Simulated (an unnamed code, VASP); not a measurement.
# TiSi4Ir: VASP beside the unnamed code

INCAR

```
ALGO = Normal ; EDIFF = 1E-6
ENCUT = 500 ; GGA = PE
GGA_COMPAT = F ; ISIF = 2
ISMEAR = 0 ; LASPH = T
LCHARG = F ; LREAL = F
LWAVE = F ; NBANDS = 28
NELM = 120 ; PREC = Accurate
SIGMA = 0.1
```

File KPOINTS:

```
k-points
0
Gamma
  4 4 4
```

POSCAR

```
TiSi4Ir
1.0
    3.7629528200      0.0000000000      0.0000000000
    0.0000000000      3.7629528200      0.0000000000
    0.0000000000      0.0000000000      5.4006771200
Ti Si Ir
1 4 1
Direct
    0.0000000000      0.0000000000      0.0000000000
    0.5000000000      0.0000000000      0.7338745000
    0.0000000000      0.5000000000      0.2661255000
    0.5000000000      0.0000000000      0.2661255000
    0.0000000000      0.5000000000      0.7338745000
    0.5000000000      0.5000000000      0.5000000000
```

Input for the unnamed code:

```yaml
crystal:
  lattice:
    - [3.76295282, 0.0, 0.0]
    - [0.0, 3.76295282, 0.0]
    - [0.0, 0.0, 5.40067712]
  atoms:
    - { symbol: Ti, position: [0.0, 0.0, 0.0] }
    - { symbol: Si, position: [0.5, 0.0, 0.7338745] }
    - { symbol: Si, position: [0.0, 0.5, 0.2661255] }
    - { symbol: Si, position: [0.5, 0.0, 0.2661255] }
    - { symbol: Si, position: [0.0, 0.5, 0.7338745] }
    - { symbol: Ir, position: [0.5, 0.5, 0.5] }
basis:
  ecutwfc: 420
kpoints:
  mp_grid: { grid: [4, 4, 4] }
hamiltonian:
  xc: pbe
scf:
  occupations: { method: gaussian, width: 0.1 }
  lower_state_search: "off"
output:
  forces: true
  stress: true
  eigenvalues: true
```

Change from the starting cell: species swapped into the NaYF4 type (P4/mmm, No. 123).

Alike in both runs: task single point; functional PBE; k mesh 4 × 4 × 4; occupations gaussian, width 0.1 eV; no spin polarisation.

|  | VASP | unnamed code |
| --- | --- | --- |
| version | VASP 6.6.1 | unnamed code |
| potentials or method | VASP PAW PBE potentials, release 64 (Ti_sv, Si, Ir) | scalar-relativistic, plane waves, PAW |
| plane-wave cutoff (eV) | 500 | 420 |
| valence electrons in the cell | 37 | 45 |

VASP gave:

- gap on the k mesh at the Fermi level (eV): none
- rms of the force components (eV/Å): 0.606

**Question.** What did the unnamed code give for the same quantities?

**Answer.** gap on the k mesh at the Fermi level (eV): none; rms of the force components (eV/Å): 0.577.

Atom by atom the forces differ by 0.029 eV/Å (rms over components). A gap of «none» marks a metal or a gap that the smearing closes. VASP's potentials hold 37 valence electrons a cell and the unnamed code's 45, so a difference there can come from the potentials and not from the codes.

The k mesh is coarse, so the values compare programs but aren't converged. Neither program's run includes spin-orbit coupling.

Run times:

|  | VASP | unnamed code |
| --- | --- | --- |
| wall time | not given | 1.4 s |
| run on | 1 core | 1 thread |
| processor | AMD EPYC 9R45 (Zen 5) | Intel Xeon 6975P-C (Granite Rapids) |
| launch command | `mpirun -np 1 vasp_std > vasp.out` | `dft run input.yaml --threads 1 --pin off --max-ram 2560MiB --backend cpu --events-out ev --progress --plain --runs-dir out` |

Each run was timed once on a host shared with other jobs, which can slow it. A time includes anything else that the run computed. The unnamed code was a development build.
